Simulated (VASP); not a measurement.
# Cd5B3ClO9 (Cm) in VASP: electric field gradients with LDA

Aim: the electric field gradients of Cd5B3ClO9 with LDA.

All numbers are computed with VASP 6.6.1; they aren't measurements. Logs are shortened: lines on timing, memory, paths and dates and some standing lists are left out, and cuts for length are marked.

### Step 1. The cell of the first run

Symmetry: Cm, No. 8, monoclinic system. Conventional cell: a = 8.172 Å, b = 16.061 Å, c = 3.474 Å, α = 90.00°, β = 99.29°, γ = 90.00°. Cd (site symmetry 1) has 5 O at 2.19 to 2.37 Å and 1 Cl at 2.56 Å and 1 B at 2.98 Å within 3.0 Å. Within 4.0 Å of Cd (site symmetry 1) lie 10 O at 2.30 to 3.91 Å and 5 B at 2.79 to 3.36 Å and 7 Cd at 3.47 to 3.73 Å. Cd (site symmetry m) has 4 O at 2.17 to 2.36 Å and 2 Cl at 2.57 to 2.61 Å within 2.9 Å. Within 1.8 Å of B (site symmetry m) lie 3 O at 1.38 Å. Within 1.8 Å of B (site symmetry 1) lie 3 O at 1.38 to 1.40 Å. Cl (site symmetry m) has 6 Cd at 2.56 to 4.10 Å and 13 O at 3.23 to 3.66 Å and 2 Cl at 3.47 Å and 6 B at 3.64 to 3.99 Å within 4.2 Å. O (site symmetry 1) has 1 B at 1.38 Å within 1.8 Å. Within 1.8 Å of O (site symmetry m) lie 1 B at 1.38 Å.

### Step 2. Electric field gradients, LDA

File INCAR:

```
SYSTEM = Cd5B3ClO9
PREC     = Accurate       ! precision mode
ENCUT    = 520            ! plane-wave cutoff, eV
EDIFF    = 1E-8           ! SCF threshold, eV
ISMEAR   = -1             ! smearing method
SIGMA    = 0.02           ! smearing width, eV
LREAL    = Auto         
LASPH    = .TRUE.         ! aspherical terms in the spheres
NELM     = 120            ! most SCF steps
ALGO     = Normal         ! electronic algorithm
ISIF     = 2              ! what is computed and relaxed
LWAVE    = .FALSE.        ! write WAVECAR
LCHARG   = .FALSE.        ! write CHGCAR
GGA      = CA             ! functional
LEFG     = .TRUE.       
NBANDS   = 100            ! bands
GGA_COMPAT= .FALSE.
```

File KPOINTS:

```
regular mesh
0
G
  4 4 7
  0 0 0
```

File POSCAR:

```
Cd5B3ClO9
1.0
    4.0860000000     -8.0305000000      0.0000000000
    4.0860000000      8.0305000000      0.0000000000
   -0.5610688069      0.0000000000      3.4284942182
Cd B Cl O
5 3 1 9
Direct
    0.9903735382      0.7342268925      0.5663853733
    0.7342268925      0.9903735382      0.5663853733
    0.3113920906      0.6630049340      0.9123212647
    0.6630049340      0.3113920906      0.9123212647
    0.2871760360      0.2871760360      0.3101155091
    0.6210621312      0.6210621312      0.9737874750
    0.9720919015      0.3689032533      0.3370023348
    0.3689032533      0.9720919015      0.3370023348
    0.0491785822      0.0491785822      0.7116196685
    0.7760194747      0.6235675177      0.0194630622
    0.6235675177      0.7760194747      0.0194630622
    0.4501900285      0.4501900285      0.8743426839
    0.1619040572      0.4552965307      0.3466027451
    0.4552965307      0.1619040572      0.3466027451
    0.1965731704      0.8359475676      0.1252643938
    0.8359475676      0.1965731704      0.1252643938
    0.9120870824      0.4534452110      0.5552081578
    0.4534452110      0.9120870824      0.5552081578
```

Potentials or basis: VASP PAW LDA potentials, release 64 (Cd_sv_GW, B, Cl, O).

Run with:

```console
$ cat potpaw_LDA.64/Cd_sv_GW/POTCAR potpaw_LDA.64/B/POTCAR potpaw_LDA.64/Cl/POTCAR potpaw_LDA.64/O/POTCAR > POTCAR
$ mpirun -np 1 vasp_std > vasp.out
```

OUTCAR:

```text
SYSTEM = Cd5B3ClO9
   PREC = Accurate
   ENCUT = 520
   EDIFF = 1E-8
   ISMEAR = -1
   LREAL = Auto
   LASPH = .TRUE.
   NELM = 120
   ISIF = 2
   GGA = CA

 ion  position               nearest neighbor table
   1  0.990  0.734  0.566-  17 2.19  10 2.29  15 2.29  15 2.30   9 2.56
   2  0.734  0.990  0.566-  18 2.19  11 2.29  16 2.29  16 2.30   9 2.56
   3  0.311  0.663  0.912-  13 2.30  13 2.31
   4  0.663  0.311  0.912-  14 2.30  14 2.31
   5  0.287  0.287  0.310-  12 2.17  12 2.18   9 2.57   9 2.61
   6  0.621  0.621  0.974-  10 1.38  11 1.38  12 1.38
   7  0.972  0.369  0.337-  17 1.38  16 1.38  13 1.40
   8  0.369  0.972  0.337-  18 1.38  15 1.38  14 1.40
   9  0.049  0.049  0.712-   1 2.56   2 2.56   5 2.57   5 2.61
  10  0.776  0.624  0.019-   6 1.38   1 2.29
  11  0.624  0.776  0.019-   6 1.38   2 2.29
  12  0.450  0.450  0.874-   6 1.38   5 2.17   5 2.18
  13  0.162  0.455  0.347-   7 1.40   3 2.30   3 2.31
  14  0.455  0.162  0.347-   8 1.40   4 2.30   4 2.31
  15  0.197  0.836  0.125-   8 1.38   1 2.29   1 2.30
  16  0.836  0.197  0.125-   7 1.38   2 2.29   2 2.30
  17  0.912  0.453  0.555-   7 1.38   1 2.19
  18  0.453  0.912  0.555-   8 1.38   2 2.19

  LATTYP: Found a base centered monoclinic cell.
 ALAT       =     8.1720000000
 B/A-ratio  =     1.9653695546
 C/A-ratio  =     0.4251223691
 COS(beta)  =    -0.1615004769

  Lattice vectors:

 A1 = (   4.0860000000,  -8.0305000000,   0.0000000000)
 A2 = (   4.0860000000,   8.0305000000,   0.0000000000)
 A3 = (  -0.5610688069,   0.0000000000,   3.4284942182)

Analysis of symmetry for initial positions (statically):
=====================================================================
 Subroutine PRICEL returns:
 Original cell was already a primitive cell.

 Routine SETGRP: Setting up the symmetry group for a
 base centered monoclinic supercell.

 Subroutine GETGRP returns: Found  2 space group operations
 (whereof  2 operations were pure point group operations)
 out of a pool of  4 trial point group operations.

The static configuration has the point symmetry C_1h.

Analysis of symmetry for dynamics (positions and initial velocities):
[... 2603 lines left out ...]

  FORCE on cell =-STRESS in cart. coord.  units (eV):
  Direction    XX          YY          ZZ          XY          YZ          ZX
  --------------------------------------------------------------------------------------
  -------------------------------------------------------------------------------------
  Total       -8.6057734     -8.8140857     -8.0057598      0.0000000      0.0000000      0.0942078
  in kB      -61.2810393    -62.7644152    -57.0083898      0.0000000      0.0000000      0.6708465
  external PRESSURE =     -60.3512814 kB  Pullay stress =       0.0000000 kB

 VOLUME and BASIS-vectors are now :
 -----------------------------------------------------------------------------
  energy-cutoff  :      520.00
  volume of cell :      225.00
      direct lattice vectors                 reciprocal lattice vectors
     4.086000000 -8.030500000  0.000000000     0.122369065 -0.062262624  0.020025545
     4.086000000  8.030500000  0.000000000     0.122369065  0.062262624  0.020025545
    -0.561068807  0.000000000  3.428494218     0.000000000  0.000000000  0.291673235

 POSITION                                       TOTAL-FORCE (eV/Angst)
 -----------------------------------------------------------------------------------
      6.72894     -2.05699      1.94185        -0.093903     -0.134159      0.021386
      6.72894      2.05699      1.94185        -0.093903      0.134159      0.021386
      3.46951      2.82363      3.12789         0.078431     -0.002237     -0.031560
      3.46951     -2.82363      3.12789         0.078431      0.002237     -0.031560
      2.17281      0.00000      1.06323         0.147958      0.000000      0.046916
      4.52896      0.00000      3.33862        -0.041795      0.000000     -0.010631
[... 10 lines left out ...]
      5.26805     -3.68312      1.90353        -0.005151      0.062126     -0.085516
      5.26805      3.68312      1.90353        -0.005151     -0.062126     -0.085516
 -----------------------------------------------------------------------------------
    total drift:                                0.001732     -0.000000      0.005754

  FREE ENERGIE OF THE ION-ELECTRON SYSTEM (eV)
  ---------------------------------------------------
  free  energy   TOTEN  =      -114.1381211504 eV

  energy  without entropy=     -114.1381211504  energy(sigma->0) =     -114.13812115

 Electric field gradients (V/A^2)
---------------------------------------------------------------------
 ion       V_xx      V_yy      V_zz      V_xy      V_xz      V_yz
---------------------------------------------------------------------
   1      -2.716    12.935   -10.219   -33.893    -3.881     3.269
   2      -2.716    12.935   -10.219    33.893    -3.881    -3.269
   3     -22.590    29.362    -6.772   -10.086    14.199    -4.560
   4     -22.590    29.362    -6.772    10.086    14.199     4.560
   5      15.381    20.700   -36.081    -0.000    20.721     0.000
   6     -11.887   -18.157    30.044    -0.000   -11.574     0.000
[... 10 lines left out ...]
  17     -25.954    31.008    -5.054    11.192   -27.049    24.496
  18     -25.954    31.008    -5.054   -11.192   -27.049   -24.496
---------------------------------------------------------------------

 Electric field gradients after diagonalization (V/A^2)
 (convention: |V_zz| > |V_xx| > |V_yy|)
----------------------------------------------------------------------
 ion       V_xx      V_yy      V_zz     asymmetry (V_yy - V_xx)/ V_zz
----------------------------------------------------------------------
   1     -29.728   -10.656    40.384       0.472
   2     -29.728   -10.656    40.384       0.472
   3     -31.631    -1.005    32.635       0.938
   4     -31.631    -1.005    32.635       0.938
   5      22.687    20.700   -43.387       0.046
   6     -18.157   -14.869    33.026       0.100
[... 10 lines left out ...]
  17      43.482     7.742   -51.224       0.698
  18      43.482     7.742   -51.224       0.698
----------------------------------------------------------------------

           NMR quadrupolar parameters

 Cq : quadrupolar parameter    Cq=e*Q*V_zz/h
 eta: asymmetry parameters     (V_yy - V_xx)/ V_zz
 Q  : nuclear electric quadrupole moment in mb (millibarn)
----------------------------------------------------------------------
 ion       Cq(MHz)       eta       Q (mb)
----------------------------------------------------------------------
   1       0.098       0.472       1.000
   2       0.098       0.472       1.000
   3       0.079       0.938       1.000
   4       0.079       0.938       1.000
   5      -0.105       0.046       1.000
   6       0.080       0.100       1.000
[... 10 lines left out ...]
  17      -0.124       0.698       1.000
  18      -0.124       0.698       1.000
----------------------------------------------------------------------
```

OSZICAR:

```text
N       E                     dE             d eps       ncg     rms          rms(c)
DAV:   1     0.406196757877E+04    0.40620E+04   -0.91457E+04  8304   0.217E+03
DAV:   2     0.472652618014E+03   -0.35893E+04   -0.34290E+04  7400   0.877E+02
DAV:   3    -0.843200415333E+02   -0.55697E+03   -0.53717E+03 11672   0.395E+02
DAV:   4    -0.129506458631E+03   -0.45186E+02   -0.44571E+02 11864   0.162E+02
DAV:   5    -0.131042063847E+03   -0.15356E+01   -0.15284E+01 11944   0.277E+01    0.361E+01
DAV:   6    -0.114589047885E+03    0.16453E+02   -0.53014E+01 13128   0.731E+01    0.321E+01
DAV:   7    -0.114495925860E+03    0.93122E-01   -0.66923E+00 10792   0.139E+01    0.219E+01
DAV:   8    -0.114334943654E+03    0.16098E+00   -0.33980E+00 10800   0.164E+01    0.330E+00
DAV:   9    -0.114149366083E+03    0.18558E+00   -0.59497E-01 12320   0.923E+00    0.110E+00
DAV:  10    -0.114138335745E+03    0.11030E-01   -0.17151E-01 11192   0.274E+00    0.477E-01
DAV:  11    -0.114138311737E+03    0.24008E-04   -0.61563E-03 12160   0.773E-01    0.146E-01
DAV:  12    -0.114138133720E+03    0.17802E-03   -0.15649E-03 12832   0.315E-01    0.620E-02
DAV:  13    -0.114138121196E+03    0.12524E-04   -0.20072E-04 11312   0.965E-02    0.190E-02
DAV:  14    -0.114138121360E+03   -0.16349E-06   -0.11875E-05 11344   0.341E-02    0.888E-03
DAV:  15    -0.114138121202E+03    0.15812E-06   -0.21968E-06 11768   0.166E-02    0.325E-03
DAV:  16    -0.114138121156E+03    0.45129E-07   -0.53851E-07 11296   0.699E-03    0.170E-03
DAV:  17    -0.114138121155E+03    0.17317E-08   -0.15756E-07 10416   0.229E-03    0.779E-04
DAV:  18    -0.114138121150E+03    0.43037E-08   -0.14934E-08  5176   0.141E-03
   1 F= -.11413812E+03 E0= -.11413812E+03  d E =-.205853E-11
```

stdout:

```text
POSCAR found type information on POSCAR CdB ClO
 POSCAR found :  4 types and      18 ions
 scaLAPACK will be used
 LDA part: xc-table for (Slater(with rela. corr.)+CA(PZ))
 , standard interpolation
 POSCAR, INCAR and KPOINTS ok, starting setup
 FFT: planning ... GRIDC
 FFT: planning ... GRID_SOFT
 FFT: planning ... GRID
 WAVECAR not read
 entering main loop
ion   1
     0.0000561     1.2775688    -0.2501078     0.7533773     0.2130718     0.5108788
     0.0000772     1.2775688    -0.2501078     0.7533773     0.2130718     0.5108788
     0.0001064     1.2775687    -0.2501078     0.7533773     0.2130718     0.5108788
     0.0001465     1.2775686    -0.2501078     0.7533772     0.2130718     0.5108788

     0.0000561    31.4224933    -2.9193106     7.7494944     3.6160273     7.0594469
     0.0000772    31.4189401    -2.9192789     7.7491184     3.6155761     7.0588555
     0.0001064    31.4131976    -2.9192245     7.7484821     3.6148421     7.0578851
     0.0001465    31.4039533    -2.9191317     7.7474116     3.6136528     7.0562994
[... 114 lines left out ...]
     0.0000293    30.1478988   -26.8614521   -18.4544741   -17.8291969   -23.5816560
     0.0000403    30.1478935   -26.8614478   -18.4544711   -17.8291933   -23.5816516
     0.0000555    30.1478845   -26.8614405   -18.4544660   -17.8291871   -23.5816441
     0.0000765    30.1478693   -26.8614282   -18.4544574   -17.8291768   -23.5816315

ion  16
```

Run time: 56 min. Hardware: 1 thread of Intel Xeon Platinum 8488C (Sapphire Rapids), shared host; peak memory 0.64 GiB.

What came out:

```
Free energy                             : -114.1381 eV
Pressure                                : -6.0 GPa
Largest force                           : 0.165 eV/Å
Band gap on the k mesh                  : 1.84 eV (least direct gap 1.91 eV)
Largest electric field gradient by atom : Cd +40.4, +32.6, -43.4 (each value once); B +33.0, +32.8 (each value once); Cl +46.8; O -46.3, -81.0, -41.3, -70.5, -51.2 (each value once) V/Å²
```

Forces in eV/Å, atoms in the order of the input:
```
Cd  -0.094 -0.134  0.021
Cd  -0.094  0.134  0.021
Cd   0.078 -0.002 -0.032
Cd   0.078  0.002 -0.032
Cd   0.148  0.000  0.047
B   -0.042  0.000 -0.011
B   -0.025  0.035 -0.005
B   -0.025 -0.035 -0.005
Cl   0.059  0.000 -0.040
O   -0.052 -0.074 -0.001
O   -0.052  0.074 -0.001
O   -0.063  0.000  0.023
O    0.063  0.077  0.044
O    0.063 -0.077  0.044
O   -0.015 -0.071  0.048
O   -0.015  0.071  0.048
O   -0.005  0.062 -0.086
O   -0.005 -0.062 -0.086
```

Levels at points of the mesh, in eV from the valence-band top:
| k point | band 83 | band 84 | band 85 | band 86 | band 87 | band 88 |
| --- | --- | --- | --- | --- | --- | --- |
| (0.00, 0.00, 0.00) | -0.42 | -0.21 | -0.07 | 1.84 | 4.39 | 4.75 |
| (0.50, 0.00, 0.00) | -0.44 | -0.12 | -0.08 | 3.24 | 3.39 | 4.39 |
| (0.50, 0.50, 0.00) | -0.43 | -0.13 | -0.08 | 3.02 | 3.04 | 4.68 |

Electric field gradients, principal values (V/Å²):
```
atom    least   middle  greatest (by size)
1 Cd  -10.656  -29.728              40.384
2 Cd  -10.656  -29.728              40.384
3 Cd   -1.005  -31.631              32.635
4 Cd   -1.005  -31.631              32.635
5 Cd   20.700   22.687             -43.387
 6 B  -14.869  -18.157              33.026
 7 B  -15.873  -16.955              32.828
 8 B  -15.873  -16.955              32.828
9 Cl   -9.354  -37.423              46.777
10 O    8.837   37.456             -46.292
11 O    8.837   37.456             -46.292
12 O   33.488   47.560             -81.047
13 O    3.319   37.976             -41.295
14 O    3.319   37.976             -41.295
15 O   25.598   44.925             -70.523
16 O   25.598   44.925             -70.523
17 O    7.742   43.482             -51.224
18 O    7.742   43.482             -51.224
```

Caveat: the cell stands under tension; without QUAD_EFG the Cq values of the log hold for a quadrupole moment of 1 mb, not for the nuclei. A k mesh can miss the band edges.
